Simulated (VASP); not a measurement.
# HfN (Fm-3m) in VASP: elastic constants with PBEsol

Aim: the elastic constants of HfN with PBEsol.

All numbers are computed with VASP 6.6.1; they aren't measurements. Logs are shortened: lines on timing, memory, paths and dates and some standing lists are left out, and cuts for length are marked.

### 1 The cell of the first run

It takes space group Fm-3m (No. 225, cubic). The conventional cell has a = 4.496 Å, b = 4.496 Å, c = 4.496 Å, α = 90.00°, β = 90.00°, γ = 90.00°. Hf (site symmetry m-3m) has 6 N at 2.25 Å within 3.0 Å. Within 3.0 Å of N (site symmetry m-3m) lie 6 Hf at 2.25 Å.

### 2 Elastic constants, PBEsol

Contents of INCAR:

```
SYSTEM = HfN
PREC = Accurate
ENCUT = 600
EDIFF = 1E-8
ISMEAR = -1
SIGMA = 0.05
LREAL = .FALSE.
LASPH = .TRUE.
NELM = 100
ALGO = Normal
ISIF = 3
LWAVE = .FALSE.
LCHARG = .FALSE.
GGA = PS
NBANDS = 14
IBRION = 6
NFREE = 2
POTIM = 0.015
NSW = 1
```

Contents of KPOINTS:

```
Automatic mesh
0
G
  18 18 18
  0 0 0
```

Contents of POSCAR:

```
HfN
1.0
    0.0000000000      2.2482255275      2.2482255275
    2.2482255275      0.0000000000      2.2482255275
    2.2482255275      2.2482255275      0.0000000000
Hf N
1 1
Direct
    0.0000000000      0.0000000000      0.0000000000
    0.5000000000      0.5000000000      0.5000000000
```

Potentials or basis: VASP PAW PBE potentials, release 64 (Hf_pv, N).

The run is started by

```sh
> cat potpaw_PBE.64/Hf_pv/POTCAR potpaw_PBE.64/N/POTCAR > POTCAR
> mpirun -np 1 vasp_std > vasp.out
```

OUTCAR:

```text
SYSTEM = HfN
   PREC = Accurate
   ENCUT = 600
   EDIFF = 1E-8
   ISMEAR = -1
   LREAL = .FALSE.
   LASPH = .TRUE.
   NELM = 100
   ISIF = 3
   GGA = PS
   IBRION = 6
   NFREE = 2
   POTIM = 0.015
   NSW = 1

 ion  position               nearest neighbor table
   1  0.000  0.000  0.000-   2 2.25   2 2.25   2 2.25   2 2.25   2 2.25   2 2.25
   2  0.500  0.500  0.500-   1 2.25   1 2.25   1 2.25   1 2.25   1 2.25   1 2.25

  LATTYP: Found a face centered cubic cell.
 ALAT       =     4.4964510550

  Lattice vectors:

 A1 = (   0.0000000000,   2.2482255275,   2.2482255275)
 A2 = (   2.2482255275,   0.0000000000,   2.2482255275)
 A3 = (   2.2482255275,   2.2482255275,   0.0000000000)

Analysis of symmetry for initial positions (statically):
=====================================================================
 Subroutine PRICEL returns:
 Original cell was already a primitive cell.

 Routine SETGRP: Setting up the symmetry group for a
 face centered cubic supercell.

 Subroutine GETGRP returns: Found 48 space group operations
 (whereof 48 operations were pure point group operations)
 out of a pool of 48 trial point group operations.

The static configuration has the point symmetry O_h .

Analysis of symmetry for dynamics (positions and initial velocities):
=====================================================================
 Subroutine PRICEL returns:
 Original cell was already a primitive cell.

 Routine SETGRP: Setting up the symmetry group for a
 face centered cubic supercell.

 Subroutine GETGRP returns: Found 48 space group operations
 (whereof 48 operations were pure point group operations)
 out of a pool of 48 trial point group operations.

The dynamic configuration has the point symmetry O_h .

 Subroutine INISYM returns: Found 48 space group operations
 (whereof 48 operations are pure point group operations),
 and found     1 'primitive' translations

----------------------------------------------------------------------------------------

                                     Primitive cell

  volume of cell :      22.7274

  direct lattice vectors                    reciprocal lattice vectors
     0.000000000  2.248225527  2.248225527    -0.222397617  0.222397617  0.222397617
     2.248225527  0.000000000  2.248225527     0.222397617 -0.222397617  0.222397617
     2.248225527  2.248225527  0.000000000     0.222397617  0.222397617 -0.222397617

  length of vectors
     3.179471032  3.179471032  3.179471032     0.385203972  0.385203972  0.385203972

  position of ions in fractional coordinates (direct lattice)
     0.000000000  0.000000000  0.000000000
     0.500000000  0.500000000  0.500000000

  ion indices of the primitive-cell ions
   primitive index   ion index
                 1           1
                 2           2

----------------------------------------------------------------------------------------

 KPOINTS: Automatic mesh

Automatic generation of k-mesh.
 Grid dimensions read from file:
 generate k-points for:   18   18   18

 Generating k-lattice:

  Cartesian coordinates                     Fractional coordinates (reciprocal lattice)
    -0.012355423  0.012355423  0.012355423     0.055555556  0.000000000  0.000000000
     0.012355423 -0.012355423  0.012355423     0.000000000  0.055555556  0.000000000
     0.012355423  0.012355423 -0.012355423     0.000000000  0.000000000  0.055555556

  Length of vectors
     0.021400221  0.021400221  0.021400221

  Shift w.r.t. Gamma in fractional coordinates (k-lattice)
     0.000000000  0.000000000  0.000000000

 Subroutine IBZKPT returns following result:
 ===========================================

 Found    195 irreducible k-points:

 Following reciprocal coordinates:
            Coordinates               Weight
  0.000000  0.000000  0.000000      1.000000
  0.055556  0.000000  0.000000      8.000000
  0.111111  0.000000  0.000000      8.000000
  0.166667  0.000000  0.000000      8.000000
  0.222222  0.000000  0.000000      8.000000
  0.277778  0.000000  0.000000      8.000000
[... 16 lines left out ...]
 -0.277778  0.055556  0.000000     24.000000
 -0.222222  0.055556  0.000000     24.000000
 [... further k-points ...]
[... 36 lines left out ...]
   IMIX   =      4    mixing-type and parameters
     AMIX     =   0.40;   BMIX     =  1.00
     AMIX_MAG =   1.60;   BMIX_MAG =  1.00
  volume/ion in A,a.u.               =      11.36        76.69
  Fermi-wavevector in a.u.,A,eV,Ry     =   1.425352  2.693524 27.641971  2.031628
  Thomas-Fermi vector in A             =   2.545745
   LORBIT       =      0    0 simple, 1 ext, 2 COOP (PROOUT), +10 PAW based schemes
   GGA     = PS    functional components
   LHFCALC =     F    Hartree Fock is set to
   AEXX    =    0.0000 exact exchange contribution
   IVDW    =     0    specifies the selected vdW correction
   LEPSILON=     F    determine dielectric tensor
   LRPA    =     F    only Hartree local field effects (RPA)
 finite differences with symmetry
 non-spin polarized calculation
  energy-cutoff  :      600.00
  volume of cell :       22.73
 maximum number of plane-waves:       771
 NGX is ok and might be reduce to    28
   NGX = 13   NGY = 13   NGZ = 13

--------------------------------------- Ionic step        1  -------------------------------------------

 number of electron      15.0000002 magnetization

 Free energy of the ion-electron system (eV)
  ---------------------------------------------------
  ext. energy  EPLUGINS =         0.00000000
  ---------------------------------------------------
  free energy    TOTEN  =       -22.99667170 eV

  energy without entropy =      -22.99148006  energy(sigma->0) =      -22.99407588

------------------------ aborting loop because EDIFF is reached ----------------------------------------

  FORCE on cell =-STRESS in cart. coord.  units (eV):
  Direction    XX          YY          ZZ          XY          YZ          ZX
  --------------------------------------------------------------------------------------
  -------------------------------------------------------------------------------------
  Total       -0.1846439     -0.1846439     -0.1846439      0.0000000     -0.0000000      0.0000000
  in kB      -13.0165518    -13.0165518    -13.0165518      0.0000000     -0.0000000      0.0000000
  external PRESSURE =     -13.0165518 kB  Pullay stress =       0.0000000 kB
[... 89 lines left out ...]
  FREE ENERGIE OF THE ION-ELECTRON SYSTEM (eV)
  ---------------------------------------------------
  free  energy   TOTEN  =       -22.9888921455 eV

  energy  without entropy=      -22.9839124470  energy(sigma->0) =      -22.98640230

[... ionic steps 4 to 14 ...]

--------------------------------------- Ionic step       15  -------------------------------------------

 number of electron      15.0000001 magnetization

------------------------ aborting loop because EDIFF is reached ----------------------------------------
[... 67 lines left out ...]
--------------------------------------- Ionic step       17  -------------------------------------------

 number of electron      15.0000002 magnetization

 Free energy of the ion-electron system (eV)
  ---------------------------------------------------
  ext. energy  EPLUGINS =         0.00000000
  ---------------------------------------------------
  free energy    TOTEN  =       -22.99529590 eV

  energy without entropy =      -22.99011702  energy(sigma->0) =      -22.99270646

 E-fermi :   8.3133     XC(G=0): -12.9690

 val. band max:        8.2934667159   @ k =   0.2222   0.1111   0.4444
 cond. band min:       8.3255936643   @ k =   0.0000  -0.1111   0.0556
 fundamental gap:      0.0321269483
 Fermi energy:         8.3133355158

 k-point     1 :       0.0000    0.0000    0.0000
  band No.  band energies     occupation
      1     -22.6768      2.00000
      2     -22.6765      2.00000
      3     -22.6765      2.00000
      4      -9.1980      2.00000
      5       5.3218      2.00000
      6       5.3218      2.00000
      7       5.3224      2.00000
      8       7.9473      1.99868
      9       7.9517      1.99856
     10       7.9517      1.99856
     11      10.2763      0.00000
     12      10.3054      0.00000
     13      10.3104      0.00000
     14      17.8991      0.00000
[... 377 lines left out ...]
      1     -23.1874      2.00000
      2     -22.7549      2.00000
      3     -22.7071      2.00000
      4      -7.9517      2.00000
      5       1.9042      2.00000
      6       3.1679      2.00000
      7       3.5492      2.00000
      8       8.7403      0.00039
      9       9.2810      0.00000
     10      10.1666      0.00000
     11      12.4139      0.00000
     12      13.6760      0.00000
     13      14.1780      0.00000
     14      20.6410      0.00000

 [... further k-points ...]
[... 5 lines left out ...]
  --------------------------------------------------------------------------------------
  -------------------------------------------------------------------------------------
  Total       -0.1719144     -0.1843009     -0.1843009      0.0000000      0.0000000      0.0000000
  in kB      -12.1191795    -12.9923715    -12.9923715      0.0000000      0.0000000      0.0000000
  external PRESSURE =     -12.7013075 kB  Pullay stress =       0.0000000 kB
[... 17 lines left out ...]
  FREE ENERGIE OF THE ION-ELECTRON SYSTEM (eV)
  ---------------------------------------------------
  free  energy   TOTEN  =       -22.9952959023 eV

  energy  without entropy=      -22.9901170240  energy(sigma->0) =      -22.99270646

 INTERNAL STRAIN TENSORS FROM STRAINED CELLS
 ============================================

 INTERNAL STRAIN TENSOR FOR ION    1 for displacements in x,y,z  (eV/Angst):
          X           Y           Z          XY          YZ          ZX
  --------------------------------------------------------------------------------
  x     0.00000     0.00000    -0.00000     0.00000     0.00000    -0.00000
  y    -0.00000    -0.00000     0.00000    -0.00000    -0.00000     0.00000
  z     0.00000    -0.00000    -0.00000     0.00000     0.00000     0.00000

 INTERNAL STRAIN TENSORS FROM DISPLACED ATOMS
 ============================================

 INTERNAL STRAIN TENSOR FOR ION    1 for displacements in x,y,z  (eV/Angst):
          X           Y           Z          XY          YZ          ZX
  --------------------------------------------------------------------------------
  x     0.00000     0.00000     0.00000     0.00000     0.00000     0.00000
  y     0.00000     0.00000     0.00000     0.00000     0.00000     0.00000
  z     0.00000     0.00000     0.00000     0.00000     0.00000     0.00000

 INTERNAL STRAIN TENSOR FOR ION    2 for displacements in x,y,z  (eV/Angst):
          X           Y           Z          XY          YZ          ZX
  --------------------------------------------------------------------------------
  x     0.00000     0.00000     0.00000     0.00000     0.00000     0.00000
  y     0.00000     0.00000     0.00000     0.00000     0.00000     0.00000
  z     0.00000     0.00000     0.00000     0.00000     0.00000     0.00000

 Eigenvectors and eigenvalues of the dynamical matrix
 ----------------------------------------------------

   1 f  =   15.172412 THz    95.331078 2PiTHz  506.097198 cm-1    62.748027 meV
             X         Y         Z           dx          dy          dz
      0.000000  0.000000  0.000000     0.000000    0.269695    0.000000
      2.248226  2.248226  2.248226     0.000000   -0.962946    0.000000
[... 21 lines left out ...]
   6 f/i=    0.000020 THz     0.000124 2PiTHz    0.000660 cm-1     0.000082 meV
             X         Y         Z           dx          dy          dz
      0.000000  0.000000  0.000000     0.000000    0.000000    0.962946
      2.248226  2.248226  2.248226     0.000000    0.000000    0.269695

--------------------------------------------------------------------------------------------------------

 ELASTIC MODULI CONTR FROM IONIC RELAXATION (kBar)
 Direction    XX          YY          ZZ          XY          YZ          ZX
 --------------------------------------------------------------------------------
 XX           0.0000      0.0000      0.0000      0.0000      0.0000      0.0000
 YY           0.0000      0.0000      0.0000      0.0000      0.0000      0.0000
 ZZ           0.0000      0.0000      0.0000      0.0000      0.0000      0.0000
 XY           0.0000      0.0000      0.0000      0.0000      0.0000      0.0000
 YZ           0.0000      0.0000      0.0000      0.0000      0.0000      0.0000
 ZX           0.0000      0.0000      0.0000      0.0000      0.0000      0.0000
 --------------------------------------------------------------------------------

 TOTAL ELASTIC MODULI (kBar)
 Direction    XX          YY          ZZ          XY          YZ          ZX
 --------------------------------------------------------------------------------
 XX        6266.7065   1190.7275   1190.7275      0.0000     -0.0000     -0.0000
 YY        1190.7275   6266.7065   1190.7275     -0.0000      0.0000      0.0000
 ZZ        1190.7275   1190.7275   6266.7065     -0.0000      0.0000      0.0000
 XY           0.0000     -0.0000     -0.0000   1240.1098      0.0000      0.0000
 YZ          -0.0000      0.0000      0.0000      0.0000   1240.1098      0.0000
 ZX          -0.0000      0.0000      0.0000      0.0000      0.0000   1240.1098
 --------------------------------------------------------------------------------
```

Run time: 62 min. Hardware: 1 thread of Intel Xeon Platinum 8259CL at 2.50GHz (Skylake/Cascade Lake), shared host; peak memory 1.1 GiB.

Results:

| Item | Value |
| --- | --- |
| Elastic constants C11, C12, C44 | 625, 118, 124 GPa |
| Voigt bulk modulus | 287 GPa |
| Highest phonon frequency at Γ | 506 cm⁻¹ |

Phonon frequencies in cm⁻¹ (negative: imaginary):
| q point | frequencies |
| --- | --- |
| (0.000, 0.000, 0.000) | 0 0 0 506 506 506 |

Elastic tensor in Voigt notation (GPa, in the Cartesian axes of the cell as first typed):
```
625 118 118   0   0   0
118 625 118   0   0   0
118 118 625   0   0   0
  0   0   0 124   0   0
  0   0   0   0 124   0
  0   0   0   0   0 124
```

Clamped-ion elastic tensor (GPa):
```
625 118 118   0   0   0
118 625 118   0   0   0
118 118 625   0   0   0
  0   0   0 124   0   0
  0   0   0   0 124   0
  0   0   0   0   0 124
```

On the elastic constants: the cell is under a tension of 1.3 GPa (a pressure of −1.3 GPa), the mean of the first three numbers on the first "in kB" line of OUTCAR. By the convention of its IBRION = 6 tables, VASP leaves the pressure out of the nine constants of the upper-left block (C11, C12, …, C33). The slopes of stress against strain, which give the moduli and decide stability, include it. So 1.3 GPa was taken from those nine, and the others, such as C44, are unchanged. That makes C11 625 GPa in place of 627, and the Voigt bulk modulus 287 GPa in place of 288. The table in the OUTCAR excerpt is as VASP printed it.

Caveat: the cell is under stress, which shifts elastic constants; the PAW data sets were made with another functional, which shifts forces and pressure a little; spin-orbit coupling is left out, which moves the levels of the heavy elements.
